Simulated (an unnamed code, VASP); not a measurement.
Te3Pb4Se in VASP and in the unnamed code

```
CELL_PARAMETERS angstrom
6.49257 0.00000 0.00000
0.00000 6.49257 0.00000
0.00000 0.00000 6.49257
ATOMIC_POSITIONS crystal
Te 0.50000 0.00000 0.00000
Te 0.00000 0.00000 0.50000
Te 0.00000 0.50000 0.00000
Pb 0.00000 0.50000 0.50000
Pb 0.50000 0.50000 0.00000
Pb 0.00000 0.00000 0.00000
Pb 0.50000 0.00000 0.50000
Se 0.50000 0.50000 0.50000
```

Alike in both runs: functional PBE; k mesh 6 × 6 × 6; no spin polarisation.

The unnamed code relaxed the structure, and its values are those at the end. VASP's run is a single point on that final structure, the one shown.

|  | VASP | unnamed code |
| --- | --- | --- |
| version | VASP 6.6.1 | unnamed code |
| potentials or method | VASP PAW PBE potentials, release 64 (Te, Pb_d, Se) | scalar-relativistic, plane waves, PAW |
| plane-wave cutoff (eV) | 500 | 420 |
| occupations | gaussian, width 0.01 eV | gaussian, width 0.001 eV |
| valence electrons in the cell | 80 | 120 |

VASP gave:

| Item | Value |
| --- | --- |
| gap on the k mesh at the Fermi level (eV) | 0.21 |
| pressure (GPa) | 0.0 |

Estimate the unnamed code's values.

gap on the k mesh at the Fermi level (eV): 0.20; pressure (GPa): 0.0.

VASP's potentials hold 80 valence electrons a cell and the unnamed code's 120, so a difference there can come from the potentials and not from the codes.

Neither program's run includes spin-orbit coupling.

Cost of the runs:

|  | VASP | unnamed code |
| --- | --- | --- |
| wall time | not given | 97 s |
| run on | 1 core | 1 thread |
| processor | Intel Xeon | Arm Neoverse V1 |
| launch command | `mpirun -np 1 vasp_std > vasp.out` | `dft run input.yaml --threads 1 --pin off --max-ram 2560MiB --backend cpu --events-out ev --progress --plain --runs-dir out` |

Each time is that of a single run on a shared host, so it is rough. The unnamed code's time covers its whole relaxation, of 3 steps. The unnamed code was a development build. These times show the scale of the cost.
